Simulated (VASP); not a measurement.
# Si2BiTe5 (P-3m1) in VASP: single point with PBE

Aim: the single point of Si2BiTe5 with PBE.

Everything below comes from runs of VASP 6.6.1. Logs are shortened: lines on timing, memory, paths and dates and some standing lists are left out, and cuts for length are marked.

## Step 1: The cell of the first run

Symmetry: P-3m1, No. 164, trigonal system. Conventional cell: a = 4.032 Å, b = 4.032 Å, c = 17.719 Å, α = 90.00°, β = 90.00°, γ = 120.00°. Within 3.6 Å of Si (site symmetry 3m) lie 6 Te at 2.74 to 2.90 Å. Within 4.1 Å of Bi (site symmetry -3m) lie 6 Te at 3.10 Å and 6 Bi at 4.03 Å. Within 4.1 Å of Te (site symmetry -3m) lie 6 Si at 2.90 Å and 12 Te at 3.93 to 4.03 Å. Within 3.6 Å of Te (site symmetry 3m) lie 3 Si at 2.74 Å. Te (site symmetry 3m) has 3 Bi at 3.10 Å and 6 Te at 4.03 Å within 4.1 Å.

## Step 2: Single point, PBE

INCAR reads:

```
SYSTEM = Si2BiTe5
ALGO     = Normal         ! electronic algorithm
EDIFF    = 1E-6           ! SCF threshold, eV
ENCUT    = 500            ! plane-wave cutoff, eV
GGA      = PE             ! functional
GGA_COMPAT= .FALSE.      
ISIF     = 2              ! what is computed and relaxed
ISMEAR   = 0              ! smearing method
LASPH    = .TRUE.         ! aspherical terms in the spheres
LCHARG   = .FALSE.        ! write CHGCAR
LREAL    = .FALSE.        ! projectors in reciprocal space
LWAVE    = .FALSE.        ! write WAVECAR
NBANDS   = 36             ! bands
NELM     = 120            ! most SCF steps
PREC     = Accurate       ! precision mode
SIGMA    = 0.2            ! smearing width, eV
```

KPOINTS reads:

```
k-points
0
G
  5 5 1
  0 0 0
```

POSCAR reads:

```
Si2BiTe5
1.0
    4.0322240174      0.0000000000      0.0000000000
   -2.0161120087      3.4920084329      0.0000000000
    0.0000000000      0.0000000000     17.7192730070
Si Bi Te
2 1 5
Direct
    0.3333333333      0.6666666667      0.4024323662
    0.6666666667      0.3333333333      0.5975676338
    0.0000000000      0.0000000000      0.0000000000
    0.0000000000      0.0000000000      0.5000000000
    0.3333333333      0.6666666667      0.6788148077
    0.6666666667      0.3333333333      0.3211851923
    0.6666666667      0.3333333333      0.8843214178
    0.3333333333      0.6666666667      0.1156785822
```

Potentials or basis: VASP PAW PBE potentials, release 64 (Si, Bi_d, Te).

Command:

```console
> cat potpaw_PBE.64/Si/POTCAR potpaw_PBE.64/Bi_d/POTCAR potpaw_PBE.64/Te/POTCAR > POTCAR
> mpirun -np 1 vasp_std > vasp.out
```

OUTCAR:

```text
SYSTEM = Si2BiTe5
   EDIFF = 1E-6
   ENCUT = 500
   GGA = PE
   ISIF = 2
   ISMEAR = 0
   LASPH = .TRUE.
   LREAL = .FALSE.
   NELM = 120
   PREC = Accurate

 ion  position               nearest neighbor table
   1  0.333  0.667  0.402-   6 2.74   6 2.74   6 2.74   4 2.90   4 2.90   4 2.90
   2  0.667  0.333  0.598-   5 2.74   5 2.74   5 2.74   4 2.90   4 2.90   4 2.90
   3  0.000  0.000  0.000-   7 3.10   8 3.10   7 3.10   8 3.10   7 3.10   8 3.10
   4  0.000  0.000  0.500-   1 2.90   2 2.90   2 2.90   1 2.90   2 2.90   1 2.90
   5  0.333  0.667  0.679-   2 2.74   2 2.74   2 2.74
   6  0.667  0.333  0.321-   1 2.74   1 2.74   1 2.74
   7  0.667  0.333  0.884-   3 3.10   3 3.10   3 3.10
   8  0.333  0.667  0.116-   3 3.10   3 3.10   3 3.10

  LATTYP: Found a hexagonal cell.
 ALAT       =     4.0322240174
 C/A-ratio  =     4.3944168108

  Lattice vectors:

 A1 = (   4.0322240174,   0.0000000000,   0.0000000000)
 A2 = (  -2.0161120087,   3.4920084329,   0.0000000000)
 A3 = (   0.0000000000,   0.0000000000,  17.7192730070)

Analysis of symmetry for initial positions (statically):
=====================================================================
 Subroutine PRICEL returns:
 Original cell was already a primitive cell.

 Routine SETGRP: Setting up the symmetry group for a
 hexagonal supercell.

 Subroutine GETGRP returns: Found 12 space group operations
 (whereof 12 operations were pure point group operations)
 out of a pool of 24 trial point group operations.

The static configuration has the point symmetry D_3d.

Analysis of symmetry for dynamics (positions and initial velocities):
=====================================================================
 Subroutine PRICEL returns:
 Original cell was already a primitive cell.

 Routine SETGRP: Setting up the symmetry group for a
 hexagonal supercell.

 Subroutine GETGRP returns: Found 12 space group operations
 (whereof 12 operations were pure point group operations)
 out of a pool of 24 trial point group operations.

The dynamic configuration has the point symmetry D_3d.

 Subroutine INISYM returns: Found 12 space group operations
 (whereof 12 operations are pure point group operations),
 and found     1 'primitive' translations

----------------------------------------------------------------------------------------

                                     Primitive cell

  volume of cell :     249.4973

  direct lattice vectors                    reciprocal lattice vectors
     4.032224017  0.000000000  0.000000000     0.248002094  0.143184076  0.000000000
    -2.016112009  3.492008433  0.000000000     0.000000000  0.286368152  0.000000000
     0.000000000  0.000000000 17.719273007     0.000000000  0.000000000  0.056435724

  length of vectors
     4.032224017  4.032224017 17.719273007     0.286368152  0.286368152  0.056435724

  position of ions in fractional coordinates (direct lattice)
     0.333333333  0.666666667  0.402432366
     0.666666667  0.333333333  0.597567634
     0.000000000  0.000000000  0.000000000
     0.000000000  0.000000000  0.500000000
     0.333333333  0.666666667  0.678814808
     0.666666667  0.333333333  0.321185192
     0.666666667  0.333333333  0.884321418
     0.333333333  0.666666667  0.115678582

  ion indices of the primitive-cell ions
   primitive index   ion index
                 1           1
                 2           2
                 3           3
                 4           4
                 5           5
                 6           6
                 7           7
                 8           8

----------------------------------------------------------------------------------------

 KPOINTS: k-points

Automatic generation of k-mesh.
 Grid dimensions read from file:
 generate k-points for:    5    5    1

 Generating k-lattice:

  Cartesian coordinates                     Fractional coordinates (reciprocal lattice)
     0.049600419  0.028636815  0.000000000     0.200000000  0.000000000  0.000000000
     0.000000000  0.057273630  0.000000000     0.000000000  0.200000000  0.000000000
     0.000000000  0.000000000  0.056435724     0.000000000  0.000000000  1.000000000

  Length of vectors
     0.057273630  0.057273630  0.056435724

  Shift w.r.t. Gamma in fractional coordinates (k-lattice)
     0.000000000  0.000000000  0.000000000

 Subroutine IBZKPT returns following result:
 ===========================================

 Found      5 irreducible k-points:

 Following reciprocal coordinates:
            Coordinates               Weight
  0.000000  0.000000  0.000000      1.000000
  0.200000  0.000000  0.000000      6.000000
  0.400000  0.000000  0.000000      6.000000
  0.200000  0.200000  0.000000      6.000000
  0.400000  0.200000  0.000000      6.000000
   k-points           NKPTS =      5   k-points in BZ     NKDIM =      5   number of bands    NBANDS=     36
   number of dos      NEDOS =    301   number of ions     NIONS =      8
   total plane-waves  NPLWV = 126000
   dimension x,y,z NGX =    30 NGY =   30 NGZ =  140
   dimension x,y,z NGXF=    60 NGYF=   60 NGZF=  280
   ions per type =               2   1   5
   NGX,Y,Z   is equivalent  to a cutoff of  12.37, 12.37, 13.14 a.u.
   NGXF,Y,Z  is equivalent  to a cutoff of  24.74, 24.74, 26.27 a.u.
 SYSTEM =  Si2BiTe5
   PREC   = accura    normal or accurate (medium, high low for compatibility)
   ISTART =      0    job   : 0-new  1-cont  2-samecut
   ICHARG =      2    charge: 1-file 2-atom 10-const
   ISPIN  =      1    spin polarized calculation?
   LNONCOLLINEAR =      F non collinear calculations
   LSORBIT =      F    spin-orbit coupling
   LASPH  =      T    aspherical Exc in radial PAW
   ENCUT  =  500.0 eV  36.75 Ry    6.06 a.u.   7.35  7.35 32.31*2*pi/ulx,y,z
   NELM   =    120;   NELMIN=  2; NELMDL= -5     # of ELM steps
   EDIFF  = 0.1E-05   stopping-criterion for ELM
   LREAL  =      F    real-space projection
   EDIFFG = 0.1E-04   stopping-criterion for IOM
   NSW    =      0    number of steps for IOM
   IBRION =     -1    ionic relax: 0-MD 1-quasi-New 2-CG
   NFREE  =      0    steps in history (QN), initial steepest desc. (CG)
   ISIF   =      2    stress and relaxation
   ISYM   =      2    0-nonsym 1-usesym 2-fastsym
   POTIM  = 0.5000    time-step for ionic-motion
   TEBEG  =    0.0;   TEEND  =   0.0 temperature during run
   PSTRESS=    0.0 pullay stress
   NELECT =      53.0000    total number of electrons
   NUPDOWN=      -1.0000    fix difference up-down
   EMIN   =  10.00;   EMAX   =-10.00  energy-range for DOS
   EFERMI =   0.00;   METHOD = LEGACY
   ISMEAR =     0;   SIGMA  =   0.20  broadening in eV -4-tet -1-fermi 0-gaus
   EFERMI_NEDOS =   21; number of points for ismear=-14 and -15
   IALGO  =     38    algorithm
   IMIX   =      4    mixing-type and parameters
     AMIX     =   0.40;   BMIX     =  1.00
     AMIX_MAG =   1.60;   BMIX_MAG =  1.00
  volume/ion in A,a.u.               =      31.19       210.46
  Fermi-wavevector in a.u.,A,eV,Ry     =   0.976813  1.845909 12.982189  0.954164
  Thomas-Fermi vector in A             =   2.107462
   LORBIT       =      0    0 simple, 1 ext, 2 COOP (PROOUT), +10 PAW based schemes
   GGA     = PE    functional components
   LHFCALC =     F    Hartree Fock is set to
   AEXX    =    0.0000 exact exchange contribution
   IVDW    =     0    specifies the selected vdW correction
   LEPSILON=     F    determine dielectric tensor
   LRPA    =     F    only Hartree local field effects (RPA)
 non-spin polarized calculation
 Gauss-broadening in eV      SIGMA  =   0.20
  energy-cutoff  :      500.00
  volume of cell :      249.50
 maximum number of plane-waves:      6383
 NGX is ok and might be reduce to    30
   NGX = 15   NGY = 15   NGZ = 65

 number of electron      53.0000000 magnetization

 Free energy of the ion-electron system (eV)
  ---------------------------------------------------
  ext. energy  EPLUGINS =         0.00000000
  ---------------------------------------------------
  free energy    TOTEN  =       -29.95484525 eV

  energy without entropy =      -29.81918386  energy(sigma->0) =      -29.88701456

 E-fermi :   5.5389     XC(G=0):  -9.0684

 val. band max:        5.5055333172   @ k =   0.4000   0.0000   0.0000
 cond. band min:       5.5580815784   @ k =   0.2000   0.0000   0.0000
 fundamental gap:      0.0525482612
 Fermi energy:         5.5388544031

 k-point     1 :       0.0000    0.0000    0.0000
  band No.  band energies     occupation
      1     -17.3247      2.00000
      2     -17.3247      2.00000
      3     -17.3078      2.00000
      4     -17.2953      2.00000
      5     -17.2953      2.00000
      6      -7.8220      2.00000
[... 28 lines left out ...]
     35       8.5288      0.00000
     36       8.6445      0.00000

 k-point     2 :       0.2000    0.0000    0.0000
  band No.  band energies     occupation
      1     -17.3281      2.00000
      2     -17.3132      2.00000
      3     -17.3030      2.00000
      4     -17.2998      2.00000
      5     -17.2963      2.00000
      6      -7.4162      2.00000
[... 28 lines left out ...]
     35       9.0869      0.00000
     36       9.2892      0.00000

 k-point     3 :       0.4000    0.0000    0.0000
  band No.  band energies     occupation
      1     -17.3363      2.00000
      2     -17.3128      2.00000
      3     -17.3025      2.00000
      4     -17.2898      2.00000
      5     -17.2868      2.00000
      6      -6.3460      2.00000
[... 28 lines left out ...]
     35       9.1020      0.00000
     36       9.6785      0.00000

 k-point     4 :       0.2000    0.2000    0.0000
  band No.  band energies     occupation
      1     -17.3274      2.00000
      2     -17.3089      2.00000
      3     -17.3076      2.00000
      4     -17.2994      2.00000
      5     -17.2874      2.00000
      6      -6.6658      2.00000
[... 28 lines left out ...]
     35       9.4734      0.00000
     36       9.8029      0.00000

 k-point     5 :       0.4000    0.2000    0.0000
  band No.  band energies     occupation
      1     -17.3275      2.00000
      2     -17.3091      2.00000
      3     -17.3090      2.00000
      4     -17.2932      2.00000
      5     -17.2858      2.00000
      6      -5.7328      2.00000
[... 28 lines left out ...]
     35       9.4262      0.00000
     36      10.5163      0.00000

------------------------ aborting loop because EDIFF is reached ----------------------------------------

  FORCE on cell =-STRESS in cart. coord.  units (eV):
  Direction    XX          YY          ZZ          XY          YZ          ZX
  --------------------------------------------------------------------------------------
  -------------------------------------------------------------------------------------
  Total        0.3851622      0.3851622      0.3364812      0.0000000     -0.0000000      0.0000000
  in kB        2.4733660      2.4733660      2.1607551      0.0000000     -0.0000000      0.0000000
  external PRESSURE =       2.3691624 kB  Pullay stress =       0.0000000 kB

 VOLUME and BASIS-vectors are now :
 -----------------------------------------------------------------------------
  energy-cutoff  :      500.00
  volume of cell :      249.50
      direct lattice vectors                 reciprocal lattice vectors
     4.032224017  0.000000000  0.000000000     0.248002094  0.143184076  0.000000000
    -2.016112009  3.492008433  0.000000000     0.000000000  0.286368152  0.000000000
     0.000000000  0.000000000 17.719273007     0.000000000  0.000000000  0.056435724

 POSITION                                       TOTAL-FORCE (eV/Angst)
 -----------------------------------------------------------------------------------
     -0.00000      2.32801      7.13081         0.000000      0.000000      0.051046
      2.01611      1.16400     10.58846         0.000000     -0.000000     -0.051046
      0.00000      0.00000      0.00000        -0.000000      0.000000      0.000000
      0.00000      0.00000      8.85964        -0.000000      0.000000      0.000000
     -0.00000      2.32801     12.02810         0.000000     -0.000000      0.054231
      2.01611      1.16400      5.69117        -0.000000     -0.000000     -0.054231
      2.01611      1.16400     15.66953        -0.000000      0.000000     -0.036885
     -0.00000      2.32801      2.04974         0.000000     -0.000000      0.036885
 -----------------------------------------------------------------------------------
    total drift:                               -0.000000      0.000000      0.000000

  FREE ENERGIE OF THE ION-ELECTRON SYSTEM (eV)
  ---------------------------------------------------
  free  energy   TOTEN  =       -29.9548452518 eV

  energy  without entropy=      -29.8191838621  energy(sigma->0) =      -29.88701456
```

Run time: 2.6 min. Hardware: 1 thread of Intel Xeon 8481C, shared host; peak memory 0.36 GiB.

Results:

```yaml
Free_energy: -29.9548 eV
Pressure: 0.2 GPa
Largest_force: 0.054 eV/Å
Band_gap_on_the_k_mesh: zero (an odd number of electrons rules out a gap without spin polarisation)
```

Forces in eV/Å, atoms in the order of the input:
```
Si   0.000  0.000  0.051
Si   0.000  0.000 -0.051
Bi   0.000  0.000  0.000
Te   0.000  0.000  0.000
Te   0.000  0.000  0.054
Te   0.000  0.000 -0.054
Te   0.000  0.000 -0.037
Te   0.000  0.000  0.037
```

Caveat: spin-orbit coupling is left out, which moves the levels of the heavy elements; this functional lacks dispersion, which binds layers or chains, so the pressure and a relaxed spacing across them are unreliable; an odd number of electrons without spin polarisation forces a metal; a magnetic or distorted state may lie lower.

The gap in the log of VASP goes by the Fermi energy; the results here count the filled bands.